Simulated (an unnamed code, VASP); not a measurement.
## GeSe: VASP beside the unnamed code

```
Ge Se
1.0
    10.82000    0.00000    0.00000
     0.00000    3.85000    0.00000
     0.00000    0.00000    4.53200
Ge Se
4 4
Cartesian
  1.2982 0.9625 0.5514
  9.5218 2.8875 3.9806
  4.1118 2.8875 2.8174
  6.7082 0.9625 1.7146
  9.2367 0.9625 2.2667
  1.5833 2.8875 2.2653
  6.9933 2.8875 0.0007
  3.8267 0.9625 -0.0007
```

Change from the starting cell: z stretched by +3 %, ions relaxed.

Alike in both runs: functional PBE; k mesh 4 × 11 × 10; occupations fermi-dirac, width 0.02 eV; no spin polarisation.

The unnamed code relaxed the structure, and its values are those at the end. VASP's run is a single point on that final structure, the one shown.

|  | VASP | unnamed code |
| --- | --- | --- |
| version | VASP 6.6.1 | unnamed code |
| potentials or method | VASP PAW PBE potentials, release 64 (Ge_d, Se) | plane-wave PAW, scalar-relativistic |
| plane-wave cutoff (eV) | 500 | 420 |
| valence electrons in the cell | 80 | 120 |

VASP gave:

```
gap on the k mesh at the Fermi level (eV) : 0.88
pressure (GPa)                            : 1.0
rms of the force components (eV/Å)        : 0.014
```

**Question.** What did the unnamed code give for the same quantities?

**Answer.** gap on the k mesh at the Fermi level (eV): 0.89; pressure (GPa): 1.0; rms of the force components (eV/Å): 0.007.

VASP's potentials hold 80 valence electrons a cell and the unnamed code's 120, so a difference there can come from the potentials and not from the codes. The unnamed code's warnings: stress scf threshold loose.

Run times:

- unnamed code: 232 s of wall time on 1 thread of an Intel Xeon 6975P-C (Granite Rapids), started by `dft run input.yaml --threads 1 --pin off --max-ram 3072MiB --backend cpu --events-out ev --progress --plain --runs-dir out`.

Each run was timed once on a shared host, so it is rough. The unnamed code's time covers its whole relaxation, of 4 steps. The unnamed code was a development build. These times show the scale of the cost.
